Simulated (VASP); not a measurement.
# Mo7PS16 (a cell with a defect) in VASP: electric field gradients with PBE

Aim: the electric field gradients of Mo7PS16 (a cell with a defect) with PBE.

All numbers are computed with VASP 6.6.1; they aren't measurements. Logs are shortened: lines on timing, memory, paths and dates and some standing lists are left out, and cuts for length are marked.

### Step 1. The cell of the first run

The cell holds a defect, 24 atoms: a = 6.338 Å, b = 6.338 Å, c = 12.324 Å, α = 90.00°, β = 90.00°, γ = 120.00°.

### Step 2. Electric field gradients, PBE

The input, INCAR:

```
PREC     = Accurate       # precision mode
ENCUT    = 520            # plane-wave cutoff, eV
EDIFF    = 1E-8           # SCF threshold, eV
ISMEAR   = -1             # smearing method
SIGMA    = 0.01           # smearing width, eV
LREAL    = Auto         
LASPH    = T              # aspherical terms in the spheres
NELM     = 60             # most SCF steps
ALGO     = Normal         # electronic algorithm
ISIF     = 2              # what is computed and relaxed
LWAVE    = F              # write WAVECAR
LCHARG   = F              # write CHGCAR
GGA      = PE             # functional
LEFG     = T            
NELECT   = 198.0        
NBANDS   = 118            # bands
```

The input, KPOINTS:

```
regular mesh
0
Gamma
  4 4 2
```

The input, POSCAR:

```
Mo7PS16
1.0
    6.3380000000      0.0000000000      0.0000000000
   -3.1690000000      5.4888690092      0.0000000000
    0.0000000000      0.0000000000     12.3240000000
P Mo S
1 7 16
Direct
    0.1666666666      0.3333333334      0.2500000000
    0.1666666666      0.8333333334      0.2500000000
    0.6666666666      0.3333333334      0.2500000000
    0.6666666666      0.8333333334      0.2500000000
    0.3333333334      0.1666666666      0.7500000000
    0.3333333334      0.6666666666      0.7500000000
    0.8333333334      0.1666666666      0.7500000000
    0.8333333334      0.6666666666      0.7500000000
    0.1666666666      0.3333333334      0.6230000000
    0.1666666666      0.8333333334      0.6230000000
    0.6666666666      0.3333333334      0.6230000000
    0.6666666666      0.8333333334      0.6230000000
    0.3333333334      0.1666666666      0.1230000000
    0.3333333334      0.6666666666      0.1230000000
    0.8333333334      0.1666666666      0.1230000000
    0.8333333334      0.6666666666      0.1230000000
    0.1666666666      0.3333333334      0.8770000000
    0.1666666666      0.8333333334      0.8770000000
    0.6666666666      0.3333333334      0.8770000000
    0.6666666666      0.8333333334      0.8770000000
    0.3333333334      0.1666666666      0.3770000000
    0.3333333334      0.6666666666      0.3770000000
    0.8333333334      0.1666666666      0.3770000000
    0.8333333334      0.6666666666      0.3770000000
```

Potentials or basis: VASP PAW PBE potentials, release 64 (P, Mo_sv, S).

Command:

```
cat potpaw_PBE.64/P/POTCAR potpaw_PBE.64/Mo_sv/POTCAR potpaw_PBE.64/S/POTCAR > POTCAR
mpirun -np 1 vasp_std > vasp.out
```

OUTCAR:

```text
PREC = Accurate
   ENCUT = 520
   EDIFF = 1E-8
   ISMEAR = -1
   LREAL = Auto
   LASPH = T
   NELM = 60
   ISIF = 2
   GGA = PE
   NELECT = 198.0

 ion  position               nearest neighbor table
   1  0.167  0.333  0.250-  15 2.41  23 2.41  22 2.41  14 2.41  13 2.41  21 2.41   3 3.17   3 3.17
                             4 3.17   2 3.17   2 3.17   4 3.17
   2  0.167  0.833  0.250-  16 2.41  24 2.41  21 2.41  13 2.41  22 2.41  14 2.41   4 3.17   4 3.17
                             1 3.17   1 3.17   3 3.17   3 3.17
   3  0.667  0.333  0.250-  13 2.41  21 2.41  16 2.41  24 2.41  23 2.41  15 2.41   1 3.17   1 3.17
                             4 3.17   4 3.17   2 3.17   2 3.17
   4  0.667  0.833  0.250-  14 2.41  22 2.41  15 2.41  23 2.41  16 2.41  24 2.41   2 3.17   2 3.17
                             3 3.17   3 3.17   1 3.17   1 3.17
   5  0.333  0.167  0.750-  11 2.41  19 2.41  18 2.41  10 2.41   9 2.41  17 2.41   7 3.17   7 3.17
                             8 3.17   6 3.17   6 3.17   8 3.17
   6  0.333  0.667  0.750-  12 2.41  20 2.41  17 2.41   9 2.41  18 2.41  10 2.41   8 3.17   8 3.17
                             5 3.17   5 3.17   7 3.17   7 3.17
   7  0.833  0.167  0.750-   9 2.41  17 2.41  12 2.41  20 2.41  19 2.41  11 2.41   5 3.17   5 3.17
                             8 3.17   8 3.17   6 3.17   6 3.17
   8  0.833  0.667  0.750-  10 2.41  18 2.41  11 2.41  19 2.41  12 2.41  20 2.41   6 3.17   6 3.17
                             7 3.17   7 3.17   5 3.17   5 3.17
   9  0.167  0.333  0.623-   7 2.41   6 2.41   5 2.41
  10  0.167  0.833  0.623-   8 2.41   5 2.41   6 2.41
  11  0.667  0.333  0.623-   5 2.41   8 2.41   7 2.41
  12  0.667  0.833  0.623-   6 2.41   7 2.41   8 2.41
  13  0.333  0.167  0.123-   3 2.41   2 2.41   1 2.41
  14  0.333  0.667  0.123-   4 2.41   1 2.41   2 2.41
[... 8 lines left out ...]
  23  0.833  0.167  0.377-   1 2.41   4 2.41   3 2.41
  24  0.833  0.667  0.377-   2 2.41   3 2.41   4 2.41

  LATTYP: Found a hexagonal cell.
 ALAT       =     6.3380000000
 C/A-ratio  =     1.9444619754

  Lattice vectors:

 A1 = (   6.3380000000,   0.0000000000,   0.0000000000)
 A2 = (  -3.1690000000,   5.4888690092,   0.0000000000)
 A3 = (   0.0000000000,   0.0000000000,  12.3240000000)

Analysis of symmetry for initial positions (statically):
=====================================================================
 Subroutine PRICEL returns:
 Original cell was already a primitive cell.

 Routine SETGRP: Setting up the symmetry group for a
 hexagonal supercell.

 Subroutine GETGRP returns: Found 12 space group operations
 (whereof  2 operations were pure point group operations)
 out of a pool of 24 trial point group operations.

The static configuration has the point symmetry C_1h.
 The point group associated with its full space group is D_3h.

Analysis of symmetry for dynamics (positions and initial velocities):
=====================================================================
 Subroutine PRICEL returns:
 Original cell was already a primitive cell.

 Routine SETGRP: Setting up the symmetry group for a
 hexagonal supercell.

 Subroutine GETGRP returns: Found 12 space group operations
 (whereof  2 operations were pure point group operations)
 out of a pool of 24 trial point group operations.

The dynamic configuration has the point symmetry C_1h.
 The point group associated with its full space group is D_3h.

 Subroutine INISYM returns: Found 12 space group operations
 (whereof  2 operations are pure point group operations),
 and found     1 'primitive' translations

----------------------------------------------------------------------------------------

                                     Primitive cell

  volume of cell :     428.7329

  direct lattice vectors                    reciprocal lattice vectors
     6.338000000  0.000000000  0.000000000     0.157778479  0.091093447  0.000000000
    -3.169000000  5.488869009  0.000000000     0.000000000  0.182186895  0.000000000
     0.000000000  0.000000000 12.324000000     0.000000000  0.000000000  0.081142486

  length of vectors
     6.338000000  6.338000000 12.324000000     0.182186895  0.182186895  0.081142486

  position of ions in fractional coordinates (direct lattice)
     0.166666667  0.333333333  0.250000000
     0.166666667  0.833333333  0.250000000
     0.666666667  0.333333333  0.250000000
     0.666666667  0.833333333  0.250000000
[... 99 lines left out ...]
   LASPH  =      T    aspherical Exc in radial PAW
   ENCUT  =  520.0 eV  38.22 Ry    6.18 a.u.  11.78 11.78 22.91*2*pi/ulx,y,z
   NELM   =     60;   NELMIN=  2; NELMDL= -5     # of ELM steps
   EDIFF  = 0.1E-07   stopping-criterion for ELM
   LREAL  =      T    real-space projection
   EDIFFG = 0.1E-06   stopping-criterion for IOM
   NSW    =      0    number of steps for IOM
   IBRION =     -1    ionic relax: 0-MD 1-quasi-New 2-CG
   NFREE  =      0    steps in history (QN), initial steepest desc. (CG)
   ISIF   =      2    stress and relaxation
   ISYM   =      2    0-nonsym 1-usesym 2-fastsym
   POTIM  = 0.5000    time-step for ionic-motion
   TEBEG  =    0.0;   TEEND  =   0.0 temperature during run
   PSTRESS=    0.0 pullay stress
   NELECT =     198.0000    total number of electrons
   NUPDOWN=      -1.0000    fix difference up-down
   EMIN   =  10.00;   EMAX   =-10.00  energy-range for DOS
   EFERMI =   0.00;   METHOD = LEGACY
   ISMEAR =    -1;   SIGMA  =   0.01  broadening in eV -4-tet -1-fermi 0-gaus
   EFERMI_NEDOS =   21; number of points for ismear=-14 and -15
   IALGO  =     38    algorithm
   IMIX   =      4    mixing-type and parameters
     AMIX     =   0.40;   BMIX     =  1.00
     AMIX_MAG =   1.60;   BMIX_MAG =  1.00
  volume/ion in A,a.u.               =      17.86       120.55
  Fermi-wavevector in a.u.,A,eV,Ry     =   1.265419  2.391295 21.786803  1.601285
  Thomas-Fermi vector in A             =   2.398673
   LORBIT       =      0    0 simple, 1 ext, 2 COOP (PROOUT), +10 PAW based schemes
   GGA     = PE    functional components
   LHFCALC =     F    Hartree Fock is set to
   AEXX    =    0.0000 exact exchange contribution
   IVDW    =     0    specifies the selected vdW correction
   LEPSILON=     F    determine dielectric tensor
   LRPA    =     F    only Hartree local field effects (RPA)
 non-spin polarized calculation
  energy-cutoff  :      520.00
  volume of cell :      428.73
 maximum number of plane-waves:     11595
 NGX is ok and might be reduce to    48

 number of electron     197.9999991 magnetization

 Free energy of the ion-electron system (eV)
  ---------------------------------------------------
  ext. energy  EPLUGINS =         0.00000000
  ---------------------------------------------------
  free energy    TOTEN  =      -170.44304510 eV

  energy without entropy =     -170.43663737  energy(sigma->0) =     -170.43984124

 E-fermi :   6.7669     XC(G=0): -10.7073

 val. band max:        6.7510258698   @ k =   0.2500   0.2500   0.5000
 cond. band min:       6.7796377677   @ k =   0.2500   0.0000   0.5000
 fundamental gap:      0.0286118979
 Fermi energy:         6.7669370272

 k-point     1 :       0.0000    0.0000    0.0000
  band No.  band energies     occupation
      1     -54.3255      2.00000
      2     -54.2957      2.00000
      3     -54.2957      2.00000
      4     -54.1727      2.00000
      5     -54.1348      2.00000
      6     -54.1324      2.00000
[... 901 lines left out ...]
    110       9.2175      0.00000
    111       9.2396      0.00000
 [bands above 111 left out]

------------------------ aborting loop because EDIFF is reached ----------------------------------------

  FORCE on cell =-STRESS in cart. coord.  units (eV):
  Direction    XX          YY          ZZ          XY          YZ          ZX
  --------------------------------------------------------------------------------------
  -------------------------------------------------------------------------------------
  Total       -1.1249545     -1.1249545    -17.4120477      0.0000000      0.0000000     -0.0000000
  in kB       -4.2039616     -4.2039616    -65.0689262      0.0000000      0.0000000     -0.0000000
  external PRESSURE =     -24.4922831 kB  Pullay stress =       0.0000000 kB

 VOLUME and BASIS-vectors are now :
 -----------------------------------------------------------------------------
  energy-cutoff  :      520.00
  volume of cell :      428.73
      direct lattice vectors                 reciprocal lattice vectors
     6.338000000  0.000000000  0.000000000     0.157778479  0.091093447  0.000000000
    -3.169000000  5.488869009  0.000000000     0.000000000  0.182186895  0.000000000
     0.000000000  0.000000000 12.324000000     0.000000000  0.000000000  0.081142486

 POSITION                                       TOTAL-FORCE (eV/Angst)
 -----------------------------------------------------------------------------------
     -0.00000      1.82962      3.08100         0.000000      0.000000      0.000000
     -1.58450      4.57406      3.08100         0.498853      0.288013      0.000000
      3.16900      1.82962      3.08100        -0.000000     -0.576026      0.000000
      1.58450      4.57406      3.08100        -0.498853      0.288013      0.000000
      1.58450      0.91481      9.24300        -0.021014      0.012132      0.000000
      0.00000      3.65925      9.24300         0.000000     -0.024265      0.000000
[... 16 lines left out ...]
      4.75350      0.91481      4.64615         0.077948      0.045003     -0.811299
      3.16900      3.65925      4.64615         0.000000      0.000000     -0.128402
 -----------------------------------------------------------------------------------
    total drift:                               -0.000002      0.000001      0.000000

  FREE ENERGIE OF THE ION-ELECTRON SYSTEM (eV)
  ---------------------------------------------------
  free  energy   TOTEN  =      -170.4430450995 eV

  energy  without entropy=     -170.4366373711  energy(sigma->0) =     -170.43984124

 Electric field gradients (V/A^2)
---------------------------------------------------------------------
 ion       V_xx      V_yy      V_zz      V_xy      V_xz      V_yz
---------------------------------------------------------------------
   1       6.570     6.571   -13.141     0.001     0.000    -0.000
   2      57.393    50.588  -107.981     5.891    -0.000     0.000
   3      47.187    60.794  -107.981    -0.001    -0.000     0.000
   4      57.393    50.588  -107.981    -5.893    -0.000     0.000
   5      36.012    35.619   -71.631    -0.340     0.000    -0.000
   6      35.424    36.206   -71.631    -0.001     0.000    -0.000
[... 16 lines left out ...]
  23      21.353     6.007   -27.360    13.291   -33.505   -19.344
  24      30.106    30.106   -60.212     0.000    -0.000     0.000
---------------------------------------------------------------------

 Electric field gradients after diagonalization (V/A^2)
 (convention: |V_zz| > |V_xx| > |V_yy|)
----------------------------------------------------------------------
 ion       V_xx      V_yy      V_zz     asymmetry (V_yy - V_xx)/ V_zz
----------------------------------------------------------------------
   1       6.572     6.570   -13.141       0.000
   2      60.794    47.187  -107.981       0.126
   3      60.794    47.187  -107.981       0.126
   4      60.796    47.185  -107.981       0.126
   5      36.208    35.423   -71.631       0.011
   6      36.206    35.424   -71.631       0.011
[... 16 lines left out ...]
  23     -47.037    -1.668    48.705       0.932
  24      30.107    30.106   -60.212       0.000
----------------------------------------------------------------------

           NMR quadrupolar parameters

 Cq : quadrupolar parameter    Cq=e*Q*V_zz/h
 eta: asymmetry parameters     (V_yy - V_xx)/ V_zz
 Q  : nuclear electric quadrupole moment in mb (millibarn)
----------------------------------------------------------------------
 ion       Cq(MHz)       eta       Q (mb)
----------------------------------------------------------------------
   1      -0.032       0.000       1.000
   2      -0.261       0.126       1.000
   3      -0.261       0.126       1.000
   4      -0.261       0.126       1.000
   5      -0.173       0.011       1.000
   6      -0.173       0.011       1.000
[... 16 lines left out ...]
  23       0.118       0.932       1.000
  24      -0.146       0.000       1.000
----------------------------------------------------------------------
```

Wall time 14 min (1 thread of Intel Xeon (Emerald Rapids), shared host); peak memory 0.64 GiB.

What came out:

```yaml
Free_energy: -170.4430 eV
Largest_force: 0.816 eV/Å
Largest_electric_field_gradient_by_atom: P -13.1; Mo -108.0, -71.6, -69.6 (each value once); S -47.3, -45.3, +48.7, -60.2 (each value once) V/Å²
```

Forces on the atoms (eV/Å):
```
P    0.000  0.000  0.000
Mo   0.499  0.288  0.000
Mo   0.000 -0.576  0.000
Mo  -0.499  0.288  0.000
Mo  -0.021  0.012  0.000
Mo   0.000 -0.024  0.000
Mo   0.021  0.012  0.000
Mo   0.000  0.000  0.000
S    0.000  0.000  0.229
S    0.004  0.002  0.170
S    0.000 -0.005  0.170
S   -0.004  0.002  0.170
S   -0.078  0.045  0.811
S    0.000 -0.090  0.811
S    0.078  0.045  0.811
S    0.000  0.000  0.128
S    0.000  0.000 -0.229
S    0.004  0.002 -0.170
S    0.000 -0.005 -0.170
S   -0.004  0.002 -0.170
S   -0.078  0.045 -0.811
S    0.000 -0.090 -0.811
S    0.078  0.045 -0.811
S    0.000  0.000 -0.128
```

Levels at points of the mesh, in eV from the Fermi level:
```
           k point  band 97  band 98  band 99  band 100  band 101  band 102
(0.00, 0.00, 0.00)    -0.45    -0.25    -0.25      0.07      1.26      2.06
(0.50, 0.00, 0.00)    -0.56    -0.55     0.02      0.23      0.93      1.75
(0.00, 0.00, 0.50)    -0.36    -0.24    -0.24      0.27      1.26      2.06
(0.50, 0.00, 0.50)    -0.55    -0.54     0.03      0.28      0.99      1.79
```

Electric field gradients, principal values (V/Å²):
| atom | least | middle | greatest (by size) |
| --- | --- | --- | --- |
| 1 P | 6.570 | 6.572 | -13.141 |
| 2 Mo | 47.187 | 60.794 | -107.981 |
| 3 Mo | 47.187 | 60.794 | -107.981 |
| 4 Mo | 47.185 | 60.796 | -107.981 |
| 5 Mo | 35.423 | 36.208 | -71.631 |
| 6 Mo | 35.424 | 36.206 | -71.631 |
| 7 Mo | 35.424 | 36.206 | -71.631 |
| 8 Mo | 34.805 | 34.807 | -69.612 |
| 9 S | 23.625 | 23.626 | -47.251 |
| 10 S | 22.485 | 22.784 | -45.269 |
| 11 S | 22.485 | 22.784 | -45.269 |
| 12 S | 22.486 | 22.783 | -45.269 |
| 13 S | -1.667 | -47.037 | 48.704 |
| 14 S | -1.668 | -47.037 | 48.705 |
| 15 S | -1.668 | -47.037 | 48.705 |
| 16 S | 30.106 | 30.107 | -60.212 |
| 17 S | 23.625 | 23.626 | -47.251 |
| 18 S | 22.485 | 22.784 | -45.269 |
| 19 S | 22.485 | 22.784 | -45.269 |
| 20 S | 22.486 | 22.783 | -45.269 |
| 21 S | -1.667 | -47.037 | 48.704 |
| 22 S | -1.668 | -47.037 | 48.705 |
| 23 S | -1.668 | -47.037 | 48.705 |
| 24 S | 30.106 | 30.107 | -60.212 |

Caveat: the cell carries a net charge on a neutralising background, which shifts energy and pressure; the cell is charged against a uniform background, so pressure and absolute levels hang on convention; without QUAD_EFG the Cq values of the log hold for a quadrupole moment of 1 mb, not for the nuclei.
